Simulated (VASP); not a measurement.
# In4Sb3As (I-42m) in VASP: further runs

Runs on In4Sb3As. Level: PBE. Tasks: single point.

Program: VASP 6.6.1. These are calculated values, not measurements. Logs are shortened: lines on timing, memory, paths and dates and some standing lists are left out, and cuts for length are marked.

## (1) The cell of the first run

It takes space group I-42m (No. 121, tetragonal). Conventional cell: a = 6.591 Å, b = 6.591 Å, c = 13.158 Å, α = 90.00°, β = 90.00°, γ = 90.00°. Within 3.6 Å of As (site symmetry -42m) lie 4 In at 2.73 Å. Within 3.6 Å of In (site symmetry m) lie 1 As at 2.73 Å and 3 Sb at 2.89 to 2.91 Å. Sb (site symmetry -4) has 4 In at 2.89 Å within 3.8 Å. Sb (site symmetry -42m) has 4 In at 2.91 Å within 3.8 Å.

## (2) Single point, PBE (35.73 Å³/atom)

INCAR reads:

```
SYSTEM = In4Sb3As
ALGO = Normal ; EDIFF = 1E-6
ENCUT = 520 ; GGA = PE
ISIF = 2 ; ISMEAR = -1
LASPH = .TRUE. ; LCHARG = .FALSE.
LREAL = .FALSE. ; LWAVE = .FALSE.
NBANDS = 46 ; NELM = 60
PREC = Accurate ; SIGMA = 0.02
```

KPOINTS reads:

```
k-points
0
G
  4 4 4
  0 0 0
```

POSCAR reads:

```
In4Sb3As
1.0
   -3.2957264208      3.2957264208      6.5787724076
    3.2957264208     -3.2957264208      6.5787724076
    3.2957264208      3.2957264208     -6.5787724076
As In Sb
1 4 3
Direct
    0.0000000000      0.0000000000      0.0000000000
    0.6405060993      0.6405060993      0.5226899357
    0.8821838364      0.3594939007      0.0000000000
    0.1178161636      0.1178161636      0.4773100643
    0.3594939007      0.8821838364      0.0000000000
    0.2500000000      0.7500000000      0.5000000000
    0.5000000000      0.5000000000      0.0000000000
    0.7500000000      0.2500000000      0.5000000000
```

Potentials or basis: VASP PAW PBE potentials, release 64 (As, In_d, Sb).

Command:

```sh
> cat potpaw_PBE.64/As/POTCAR potpaw_PBE.64/In_d/POTCAR potpaw_PBE.64/Sb/POTCAR > POTCAR
> mpirun -np 1 vasp_std > vasp.out
```

OUTCAR:

```text
SYSTEM = In4Sb3As
   EDIFF = 1E-6
   ENCUT = 520
   GGA = PE
   ISIF = 2
   ISMEAR = -1
   LASPH = .TRUE.
   LREAL = .FALSE.
   NELM = 60
   PREC = Accurate

 ion  position               nearest neighbor table
   1  0.000  0.000  0.000-   2 2.73   3 2.73   4 2.73   5 2.73
   2  0.641  0.641  0.523-   1 2.73   6 2.89   8 2.89   7 2.91
   3  0.882  0.359  0.000-   1 2.73   8 2.89   6 2.89   7 2.91
   4  0.118  0.118  0.477-   1 2.73   6 2.89   8 2.89   7 2.91
   5  0.359  0.882  0.000-   1 2.73   6 2.89   8 2.89   7 2.91
   6  0.250  0.750  0.500-   2 2.89   4 2.89   5 2.89   3 2.89
   7  0.500  0.500  0.000-   2 2.91   3 2.91   5 2.91   4 2.91
   8  0.750  0.250  0.500-   2 2.89   3 2.89   4 2.89   5 2.89

  LATTYP: Found a body centered tetragonal cell.
 ALAT       =     6.5914528416
 C/A-ratio  =     1.9961524616

  Lattice vectors:

 A1 = (  -3.2957264208,   3.2957264208,   6.5787724076)
 A2 = (   3.2957264208,  -3.2957264208,   6.5787724076)
 A3 = (   3.2957264208,   3.2957264208,  -6.5787724076)

Analysis of symmetry for initial positions (statically):
=====================================================================
 Subroutine PRICEL returns:
 Original cell was already a primitive cell.

 Routine SETGRP: Setting up the symmetry group for a
 body centered tetragonal supercell.

 Subroutine GETGRP returns: Found  8 space group operations
 (whereof  8 operations were pure point group operations)
 out of a pool of 16 trial point group operations.

The static configuration has the point symmetry D_2d.

Analysis of symmetry for dynamics (positions and initial velocities):
=====================================================================
 Subroutine PRICEL returns:
 Original cell was already a primitive cell.

 Routine SETGRP: Setting up the symmetry group for a
 body centered tetragonal supercell.

 Subroutine GETGRP returns: Found  8 space group operations
 (whereof  8 operations were pure point group operations)
 out of a pool of 16 trial point group operations.

The dynamic configuration has the point symmetry D_2d.

 Subroutine INISYM returns: Found  8 space group operations
 (whereof  8 operations are pure point group operations),
 and found     1 'primitive' translations

----------------------------------------------------------------------------------------

                                     Primitive cell

  volume of cell :     285.8296

  direct lattice vectors                    reciprocal lattice vectors
    -3.295726421  3.295726421  6.578772408     0.000000000  0.151711622  0.076002021
     3.295726421 -3.295726421  6.578772408     0.151711622  0.000000000  0.076002021
     3.295726421  3.295726421 -6.578772408     0.151711622  0.151711622  0.000000000

  length of vectors
     8.062497856  8.062497856  8.062497856     0.169684187  0.169684187  0.214552633

  position of ions in fractional coordinates (direct lattice)
     0.000000000  0.000000000  0.000000000
     0.640506099  0.640506099  0.522689936
     0.882183836  0.359493901  0.000000000
     0.117816164  0.117816164  0.477310064
     0.359493901  0.882183836  0.000000000
     0.250000000  0.750000000  0.500000000
     0.500000000  0.500000000  0.000000000
     0.750000000  0.250000000  0.500000000

  ion indices of the primitive-cell ions
   primitive index   ion index
                 1           1
                 2           2
                 3           3
                 4           4
                 5           5
                 6           6
                 7           7
                 8           8

----------------------------------------------------------------------------------------

 KPOINTS: k-points

Automatic generation of k-mesh.
 Grid dimensions read from file:
 generate k-points for:    4    4    4

 Generating k-lattice:

  Cartesian coordinates                     Fractional coordinates (reciprocal lattice)
     0.000000000  0.037927905  0.019000505     0.250000000  0.000000000  0.000000000
     0.037927905  0.000000000  0.019000505     0.000000000  0.250000000  0.000000000
     0.037927905  0.037927905  0.000000000     0.000000000  0.000000000  0.250000000

  Length of vectors
     0.042421047  0.042421047  0.053638158

  Shift w.r.t. Gamma in fractional coordinates (k-lattice)
     0.000000000  0.000000000  0.000000000

 Subroutine IBZKPT returns following result:
 ===========================================

 Found     13 irreducible k-points:

 Following reciprocal coordinates:
            Coordinates               Weight
  0.000000  0.000000  0.000000      1.000000
  0.250000 -0.000000  0.000000      8.000000
  0.500000 -0.000000  0.000000      4.000000
  0.250000  0.250000  0.000000      8.000000
  0.500000  0.250000  0.000000     16.000000
 -0.250000  0.250000  0.000000      4.000000
  0.500000  0.500000  0.000000      2.000000
  0.250000  0.250000  0.250000      2.000000
 -0.250000  0.250000  0.250000      4.000000
  0.500000  0.500000  0.250000      4.000000
 -0.250000  0.500000  0.250000      8.000000
 -0.250000 -0.250000  0.250000      2.000000
  0.500000  0.500000  0.500000      1.000000
   k-points           NKPTS =     13   k-points in BZ     NKDIM =     13   number of bands    NBANDS=     46
   number of dos      NEDOS =    301   number of ions     NIONS =      8
   total plane-waves  NPLWV = 216000
   dimension x,y,z NGX =    60 NGY =   60 NGZ =   60
   dimension x,y,z NGXF=   120 NGYF=  120 NGZF=  120
   ions per type =               1   4   3
   NGX,Y,Z   is equivalent  to a cutoff of  12.37, 12.37, 12.37 a.u.
   NGXF,Y,Z  is equivalent  to a cutoff of  24.74, 24.74, 24.74 a.u.
 SYSTEM =  In4Sb3As
   PREC   = accura    normal or accurate (medium, high low for compatibility)
   ISTART =      0    job   : 0-new  1-cont  2-samecut
   ICHARG =      2    charge: 1-file 2-atom 10-const
   ISPIN  =      1    spin polarized calculation?
   LNONCOLLINEAR =      F non collinear calculations
   LSORBIT =      F    spin-orbit coupling
   LASPH  =      T    aspherical Exc in radial PAW
   ENCUT  =  520.0 eV  38.22 Ry    6.18 a.u.  14.99 14.99 14.99*2*pi/ulx,y,z
   NELM   =     60;   NELMIN=  2; NELMDL= -5     # of ELM steps
   EDIFF  = 0.1E-05   stopping-criterion for ELM
   LREAL  =      F    real-space projection
   EDIFFG = 0.1E-04   stopping-criterion for IOM
   NSW    =      0    number of steps for IOM
   IBRION =     -1    ionic relax: 0-MD 1-quasi-New 2-CG
   NFREE  =      0    steps in history (QN), initial steepest desc. (CG)
   ISIF   =      2    stress and relaxation
   ISYM   =      2    0-nonsym 1-usesym 2-fastsym
   POTIM  = 0.5000    time-step for ionic-motion
   TEBEG  =    0.0;   TEEND  =   0.0 temperature during run
   PSTRESS=    0.0 pullay stress
   NELECT =      72.0000    total number of electrons
   NUPDOWN=      -1.0000    fix difference up-down
   EMIN   =  10.00;   EMAX   =-10.00  energy-range for DOS
   EFERMI =   0.00;   METHOD = LEGACY
   ISMEAR =    -1;   SIGMA  =   0.02  broadening in eV -4-tet -1-fermi 0-gaus
   EFERMI_NEDOS =   21; number of points for ismear=-14 and -15
   IALGO  =     38    algorithm
   IMIX   =      4    mixing-type and parameters
     AMIX     =   0.40;   BMIX     =  1.00
     AMIX_MAG =   1.60;   BMIX_MAG =  1.00
  volume/ion in A,a.u.               =      35.73       241.11
  Fermi-wavevector in a.u.,A,eV,Ry     =   1.033911  1.953809 14.544254  1.068973
  Thomas-Fermi vector in A             =   2.168181
   LORBIT       =      0    0 simple, 1 ext, 2 COOP (PROOUT), +10 PAW based schemes
   GGA     = PE    functional components
   LHFCALC =     F    Hartree Fock is set to
   AEXX    =    0.0000 exact exchange contribution
   IVDW    =     0    specifies the selected vdW correction
   LEPSILON=     F    determine dielectric tensor
   LRPA    =     F    only Hartree local field effects (RPA)
 non-spin polarized calculation
  energy-cutoff  :      520.00
  volume of cell :      285.83
 maximum number of plane-waves:      7760
   NGX = 29   NGY = 29   NGZ = 29

 number of electron      71.9999991 magnetization

 Free energy of the ion-electron system (eV)
  ---------------------------------------------------
  ext. energy  EPLUGINS =         0.00000000
  ---------------------------------------------------
  free energy    TOTEN  =       -28.46336215 eV

  energy without entropy =      -28.46217563  energy(sigma->0) =      -28.46276889

 E-fermi :   4.0267     XC(G=0):  -8.3656

 val. band max:        4.0179803741   @ k =   0.0000   0.0000   0.0000
 cond. band min:       4.2824592506   @ k =   0.5000   0.5000   0.0000
 fundamental gap:      0.2644788765
 Fermi energy:         4.0266735818

 k-point     1 :       0.0000    0.0000    0.0000
  band No.  band energies     occupation
      1     -10.4647      2.00000
      2     -10.4276      2.00000
      3     -10.4232      2.00000
      4     -10.3761      2.00000
      5     -10.3761      2.00000
      6     -10.3753      2.00000
[... 38 lines left out ...]
     45       7.9746      0.00000
     46       8.1118      0.00000

 k-point     2 :       0.2500   -0.0000    0.0000
  band No.  band energies     occupation
      1     -10.4607      2.00000
      2     -10.4214      2.00000
      3     -10.4206      2.00000
      4     -10.3858      2.00000
      5     -10.3712      2.00000
      6     -10.3703      2.00000
[... 38 lines left out ...]
     45       7.9795      0.00000
     46       8.2719      0.00000

 k-point     3 :       0.5000   -0.0000    0.0000
  band No.  band energies     occupation
      1     -10.4562      2.00000
      2     -10.4153      2.00000
      3     -10.4114      2.00000
      4     -10.4002      2.00000
      5     -10.3632      2.00000
      6     -10.3628      2.00000
[... 38 lines left out ...]
     45       8.3165      0.00000
     46       8.3428      0.00000

 k-point     4 :       0.2500    0.2500    0.0000
  band No.  band energies     occupation
      1     -10.4575      2.00000
      2     -10.4203      2.00000
      3     -10.4149      2.00000
      4     -10.3924      2.00000
      5     -10.3682      2.00000
      6     -10.3680      2.00000
[... 381 lines left out ...]
     45       8.1885      0.00000
     46       8.4534      0.00000

 k-point    12 :      -0.2500   -0.2500    0.2500
  band No.  band energies     occupation
      1     -10.4648      2.00000
      2     -10.4309      2.00000
      3     -10.4240      2.00000
      4     -10.3848      2.00000
      5     -10.3713      2.00000
      6     -10.3713      2.00000
[... 38 lines left out ...]
     45       7.8515      0.00000
     46       7.8515      0.00000

 k-point    13 :       0.5000    0.5000    0.5000
  band No.  band energies     occupation
      1     -10.4659      2.00000
      2     -10.4371      2.00000
      3     -10.4105      2.00000
      4     -10.4028      2.00000
      5     -10.3624      2.00000
      6     -10.3624      2.00000
[... 38 lines left out ...]
     45       9.1105      0.00000
     46       9.1106      0.00000

------------------------ aborting loop because EDIFF is reached ----------------------------------------

  FORCE on cell =-STRESS in cart. coord.  units (eV):
  Direction    XX          YY          ZZ          XY          YZ          ZX
  --------------------------------------------------------------------------------------
  -------------------------------------------------------------------------------------
  Total       -1.9402959     -1.9402959     -1.9124190      0.0000000      0.0000000     -0.0000000
  in kB      -10.8760550    -10.8760550    -10.7197947      0.0000000      0.0000000     -0.0000000
  external PRESSURE =     -10.8239682 kB  Pullay stress =       0.0000000 kB

 VOLUME and BASIS-vectors are now :
 -----------------------------------------------------------------------------
  energy-cutoff  :      520.00
  volume of cell :      285.83
      direct lattice vectors                 reciprocal lattice vectors
    -3.295726421  3.295726421  6.578772408     0.000000000  0.151711622  0.076002021
     3.295726421 -3.295726421  6.578772408     0.151711622  0.000000000  0.076002021
     3.295726421  3.295726421 -6.578772408     0.151711622  0.151711622  0.000000000

 POSITION                                       TOTAL-FORCE (eV/Angst)
 -----------------------------------------------------------------------------------
      0.00000      0.00000      0.00000        -0.000000      0.000000      0.000000
      1.72264      1.72264      4.98883        -0.006412     -0.006412     -0.008585
     -1.72264      1.72264      8.16872         0.006412     -0.006412      0.008585
      1.57308      1.57308     -1.58994         0.006412      0.006412     -0.008585
      1.72264     -1.72264      8.16872        -0.006412      0.006412      0.008585
      3.29573     -0.00000      3.28939        -0.000000      0.000000      0.000000
      0.00000      0.00000      6.57877        -0.000000     -0.000000     -0.000000
     -0.00000      3.29573      3.28939        -0.000000     -0.000000      0.000000
 -----------------------------------------------------------------------------------
    total drift:                               -0.000001     -0.000001      0.000001

  FREE ENERGIE OF THE ION-ELECTRON SYSTEM (eV)
  ---------------------------------------------------
  free  energy   TOTEN  =       -28.4633621502 eV

  energy  without entropy=      -28.4621756327  energy(sigma->0) =      -28.46276889
```

Run time: 3.1 min. Hardware: 1 thread of Intel Xeon Platinum 8559C (Emerald Rapids), shared host; peak memory 0.58 GiB.

Results:

* Free energy: -28.4634 eV
* Pressure: -1.1 GPa
* Largest force: 0.012 eV/Å

Forces on the atoms (eV/Å):
```
As   0.000  0.000  0.000
In  -0.006 -0.006 -0.009
In   0.006 -0.006  0.009
In   0.006  0.006 -0.009
In  -0.006  0.006  0.009
Sb   0.000  0.000  0.000
Sb   0.000  0.000  0.000
Sb   0.000  0.000  0.000
```

Caveat: spin-orbit coupling is left out, which moves the levels of the heavy elements.

[end of part 1 of 2]
